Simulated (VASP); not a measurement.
# C (C2/m) in VASP: a series of runs

Runs on C. Level: PBEsol. Tasks: elastic constants.

All numbers are computed with VASP 6.6.1; they aren't measurements. Logs are shortened: lines on timing, memory, paths and dates and some standing lists are left out, and cuts for length are marked.

## (1) The cell of the first run

The typed cell holds 2 atoms: a = 2.459 Å, b = 2.459 Å, c = 3.910 Å, α = 108.24°, β = 108.24°, γ = 60.00°.

## (2) Elastic constants, PBEsol

Contents of INCAR:

```
PREC = Accurate
ENCUT = 600
EDIFF = 1E-8
ISMEAR = 0
SIGMA = 0.01
LREAL = F
LASPH = T
NELM = 100
ALGO = Normal
ISIF = 3
LWAVE = F
LCHARG = T
GGA = PS
IBRION = 6
NFREE = 2
POTIM = 0.015
NSW = 1
```

Contents of KPOINTS:

```
Automatic mesh
0
Gamma
  10 10 6
```

Contents of POSCAR:

```
C
1.0
    2.1294163077     -1.2294270350     -0.0096825278
    2.1294163077      1.2294270350     -0.0096825278
   -1.3963715765      0.0000000000      3.6516720855
C
2
Direct
    0.8333465325      0.8333465325      0.0000398525
    0.1666534675      0.1666534675      0.9999601475
```

Potentials or basis: VASP PAW PBE potentials, release 64 (C).

The run is started by

```console
$ cat potpaw_PBE.64/C/POTCAR > POTCAR
$ mpirun -np 1 vasp_std > vasp.out
```

OUTCAR:

```text
PREC = Accurate
   ENCUT = 600
   EDIFF = 1E-8
   ISMEAR = 0
   LREAL = F
   LASPH = T
   NELM = 100
   ISIF = 3
   GGA = PS
   IBRION = 6
   NFREE = 2
   POTIM = 0.015
   NSW = 1

 ion  position               nearest neighbor table
   1  0.833  0.833  0.000-   2 1.42   2 1.42   2 1.42
   2  0.167  0.167  1.000-   1 1.42   1 1.42   1 1.42

  LATTYP: Found a base centered monoclinic cell.
 ALAT       =     4.2588766420
 B/A-ratio  =     0.5773480372
 C/A-ratio  =     0.9179762528
 COS(beta)  =    -0.3614129774

  Lattice vectors:

 A1 = (   2.1294163077,  -1.2294270350,  -0.0096825278)
 A2 = (   2.1294163077,   1.2294270350,  -0.0096825278)
 A3 = (  -1.3963715765,   0.0000000000,   3.6516720855)

Analysis of symmetry for initial positions (statically):
=====================================================================
 Subroutine PRICEL returns:
 Original cell was already a primitive cell.

 Routine SETGRP: Setting up the symmetry group for a
 base centered monoclinic supercell.

 Subroutine GETGRP returns: Found  4 space group operations
 (whereof  4 operations were pure point group operations)
 out of a pool of  4 trial point group operations.

The static configuration has the point symmetry C_2h.

Analysis of symmetry for dynamics (positions and initial velocities):
=====================================================================
 Subroutine PRICEL returns:
 Original cell was already a primitive cell.

 Routine SETGRP: Setting up the symmetry group for a
 base centered monoclinic supercell.

 Subroutine GETGRP returns: Found  4 space group operations
 (whereof  4 operations were pure point group operations)
 out of a pool of  4 trial point group operations.

The dynamic configuration has the point symmetry C_2h.

 Subroutine INISYM returns: Found  4 space group operations
 (whereof  4 operations are pure point group operations),
 and found     1 'primitive' translations

----------------------------------------------------------------------------------------

                                     Primitive cell

  volume of cell :      19.0866

  direct lattice vectors                    reciprocal lattice vectors
     2.129416308 -1.229427035 -0.009682528     0.235215109 -0.406693513  0.089944465
     2.129416308  1.229427035 -0.009682528     0.235215109  0.406693513  0.089944465
    -1.396371576  0.000000000  3.651672085     0.001247361  0.000000000  0.274324133

  length of vectors
     2.458861199  2.458861199  3.909547621     0.478346912  0.478346912  0.274326969

  position of ions in fractional coordinates (direct lattice)
     0.833346533  0.833346533  0.000039853
     0.166653467  0.166653467  0.999960147

  ion indices of the primitive-cell ions
   primitive index   ion index
                 1           1
                 2           2

----------------------------------------------------------------------------------------

 KPOINTS: Automatic mesh

Automatic generation of k-mesh.
 Grid dimensions read from file:
 generate k-points for:   10   10    6

 Generating k-lattice:

  Cartesian coordinates                     Fractional coordinates (reciprocal lattice)
     0.023521511 -0.040669351  0.008994447     0.100000000  0.000000000  0.000000000
     0.023521511  0.040669351  0.008994447     0.000000000  0.100000000  0.000000000
[... 114 lines left out ...]
  -------------------------------------------------------------------------------------
  Total        0.0519479      0.0519392     -0.0251271      0.0000000      0.0000000     -0.0007258
  in kB        4.3606291      4.3598961     -2.1092249      0.0000000      0.0000000     -0.0609220
  external PRESSURE =       2.2037668 kB  Pullay stress =       0.0000000 kB
[... 89 lines left out ...]
  FREE ENERGIE OF THE ION-ELECTRON SYSTEM (eV)
  ---------------------------------------------------
  free  energy   TOTEN  =       -19.2838774787 eV

  energy  without entropy=      -19.2838774787  energy(sigma->0) =      -19.28387748

 E-fermi :   3.5555     XC(G=0): -10.0813

 val. band max:        3.4082456450   @ k =  -0.3000   0.3000   0.0000
 cond. band min:       4.8816284272   @ k =  -0.3000   0.4000   0.3333
 fundamental gap:      1.4733827822
 Fermi energy:         3.5555458366

 k-point     1 :       0.0000    0.0000    0.0000
  band No.  band energies     occupation
      1     -15.5541      2.00000
      2      -2.8898      2.00000
      3       1.0903      2.00000
      4       1.0905      2.00000
      5       7.6362      0.00000
      6      12.4431      0.00000
      7      12.4436      0.00000
      8      15.5779      0.00000
[... 243 lines left out ...]
 k-point    24 :       0.4000    0.3000    0.0000
  band No.  band energies     occupation
      1     -12.4422      2.00000
      2      -5.8505      2.00000
      3      -2.5575      2.00000
      4      -0.0800      2.00000
      5       8.1711      0.00000
      6      12.6100      0.00000
      7      13.2425      0.00000
      8      19.1769      0.00000

 [... further k-points ...]

[... ionic steps 4 to 16 ...]

--------------------------------------- Ionic step       17  -------------------------------------------

 number of electron       8.0000000 magnetization

------------------------ aborting loop because EDIFF is reached ----------------------------------------
[... 67 lines left out ...]
--------------------------------------- Ionic step       19  -------------------------------------------

 number of electron       8.0000000 magnetization

 Free energy of the ion-electron system (eV)
  ---------------------------------------------------
  ext. energy  EPLUGINS =         0.00000000
  ---------------------------------------------------
  free energy    TOTEN  =       -19.29674206 eV

  energy without entropy =      -19.29674206  energy(sigma->0) =      -19.29674206

 E-fermi :   3.2916     XC(G=0):  -9.9739

 val. band max:        3.2474419015   @ k =  -0.3000   0.3000   0.0000
 cond. band min:       4.7839596402   @ k =  -0.3000   0.4000   0.3333
 fundamental gap:      1.5365177387
 Fermi energy:         3.2915812167

 k-point     1 :       0.0000    0.0000    0.0000
  band No.  band energies     occupation
      1     -15.6676      2.00000
      2      -3.0753      2.00000
      3       0.9654      2.00000
      4       0.9673      2.00000
      5       7.4318      0.00000
      6      12.3157      0.00000
      7      12.3187      0.00000
      8      15.4641      0.00000
[... 282 lines left out ...]
  FREE ENERGIE OF THE ION-ELECTRON SYSTEM (eV)
  ---------------------------------------------------
  free  energy   TOTEN  =       -19.2967420551 eV

  energy  without entropy=      -19.2967420551  energy(sigma->0) =      -19.29674206

 INTERNAL STRAIN TENSORS FROM STRAINED CELLS
 ============================================

 INTERNAL STRAIN TENSOR FOR ION    1 for displacements in x,y,z  (eV/Angst):
          X           Y           Z          XY          YZ          ZX
  --------------------------------------------------------------------------------
  x    13.51098   -13.46835     0.00182     0.00007    -0.00106    -0.10107
  y     0.00000     0.00000     0.00000   -13.42504     0.02283     0.00000
  z    -0.04137     0.08181    -0.05502    -0.00005     0.00003    -0.00110

 INTERNAL STRAIN TENSORS FROM DISPLACED ATOMS
 ============================================

 INTERNAL STRAIN TENSOR FOR ION    1 for displacements in x,y,z  (eV/Angst):
          X           Y           Z          XY          YZ          ZX
  --------------------------------------------------------------------------------
  x    13.45136   -13.41729    -0.00180     0.00000     0.00000    -0.09955
  y     0.00000     0.00000     0.00000   -13.43502     0.02262     0.00000
  z    -0.04114     0.08118    -0.05648     0.00000     0.00000    -0.00128

 INTERNAL STRAIN TENSOR FOR ION    2 for displacements in x,y,z  (eV/Angst):
          X           Y           Z          XY          YZ          ZX
  --------------------------------------------------------------------------------
  x   -13.45136    13.41729     0.00180     0.00000     0.00000     0.09955
  y     0.00000     0.00000     0.00000    13.43502    -0.02262     0.00000
  z     0.04114    -0.08118     0.05648     0.00000     0.00000     0.00128

 Eigenvectors and eigenvalues of the dynamical matrix
 ----------------------------------------------------

   1 f  =   47.637303 THz   299.313999 2PiTHz 1589.009372 cm-1   197.011964 meV
             X         Y         Z           dx          dy          dz
      3.549028  0.000000 -0.015992    -0.707099    0.000000    0.003224
     -0.686567  0.000000  3.648299     0.707099   -0.000000   -0.003224
[... 11 lines left out ...]
   4 f  =    0.000000 THz     0.000003 2PiTHz    0.000013 cm-1     0.000002 meV
             X         Y         Z           dx          dy          dz
      3.549028  0.000000 -0.015992     0.707025    0.010720    0.000867
     -0.686567  0.000000  3.648299     0.707025    0.010720    0.000867

   5 f/i=    0.000001 THz     0.000004 2PiTHz    0.000022 cm-1     0.000003 meV
             X         Y         Z           dx          dy          dz
      3.549028  0.000000 -0.015992     0.009612   -0.655412    0.265223
     -0.686567  0.000000  3.648299     0.009612   -0.655412    0.265223

   6 f/i=    0.000001 THz     0.000006 2PiTHz    0.000031 cm-1     0.000004 meV
             X         Y         Z           dx          dy          dz
      3.549028  0.000000 -0.015992    -0.004825    0.265181    0.655481
     -0.686567  0.000000  3.648299    -0.004825    0.265181    0.655481

--------------------------------------------------------------------------------------------------------

 ELASTIC MODULI CONTR FROM IONIC RELAXATION (kBar)
 Direction    XX          YY          ZZ          XY          YZ          ZX
 --------------------------------------------------------------------------------
 XX        -272.3815    271.6914      0.0369      0.0000     -0.0000      2.0158
 YY         271.6914   -271.0110     -0.0254     -0.0000      0.0000     -2.0103
 ZZ           0.0369     -0.0254     -0.0160      0.0000     -0.0000     -0.0007
 XY           0.0000     -0.0000      0.0000   -271.7230      0.4576     -0.0000
 YZ          -0.0000      0.0000     -0.0000      0.4576     -0.0008      0.0000
 ZX           2.0158     -2.0103     -0.0007     -0.0000      0.0000     -0.0149
 --------------------------------------------------------------------------------

 TOTAL ELASTIC MODULI (kBar)
 Direction    XX          YY          ZZ          XY          YZ          ZX
 --------------------------------------------------------------------------------
 XX        9816.0126   1781.9478    -19.7522      0.0000     -0.0000    -52.2204
 YY        1781.9478   9813.4769    -21.2293     -0.0000      0.0000     -0.4851
 ZZ         -19.7522    -21.2293     74.8585      0.0000     -0.0000     -0.0333
 XY           0.0000     -0.0000      0.0000   4013.5580    -10.4699     -0.0000
 YZ          -0.0000      0.0000     -0.0000    -10.4699      7.4444      0.0000
 ZX         -52.2204     -0.4851     -0.0333     -0.0000      0.0000     13.5214
 --------------------------------------------------------------------------------
```

Run time: 3.4 min. Hardware: 1 thread of AMD EPYC 9R45 (Zen 5), shared host; peak memory 0.18 GiB.

What came out:

```
Voigt bulk modulus            : 258 GPa
Highest phonon frequency at Γ : 1589 cm⁻¹
```

Phonon frequencies in cm⁻¹ (negative: imaginary):
```
              q point          frequencies
(0.000, 0.000, 0.000)  0 0 0 871 1589 1589
```

Elastic tensor in Voigt notation (GPa, in the Cartesian axes of the cell as first typed):
```
982 179  -2   0  -5   0
179 982  -2   0   0   0
 -2  -2   7   0   0   0
  0   0   0   1   0  -1
 -5   0   0   0   1   0
  0   0   0  -1   0 401
```

Clamped-ion elastic tensor (GPa):
```
1009  151   -2    0   -5    0
 151 1009   -2    0    0    0
  -2   -2    7    0    0    0
   0    0    0    1    0   -1
  -5    0    0    0    1    0
   0    0    0   -1    0  429
```

Pressure term: the pressures along x, y and z are 0.44, 0.44 and −0.21 GPa, from OUTCAR's first "in kB" line. VASP's IBRION = 6 tables leave the pressure out of the nine constants of the upper-left block (C11, C12, …, C33). This is a convention, and it matters only for a stressed cell: the moduli and the test of stability need the slopes of stress against strain, which include it. So each of those nine had the mean of the pressures along its two axes added, and the others, such as C44, are unchanged. For a stress that isn't hydrostatic this is approximate, and the constants may still be off by about 0.65 GPa. The table in the OUTCAR excerpt is as VASP printed it.

Caveat: the PAW data sets were made with another functional, which shifts forces and pressure a little; this functional lacks dispersion, which binds the layers, so the pressure and a relaxed spacing across them are unreliable.

(Continued in part 2 of 2.)
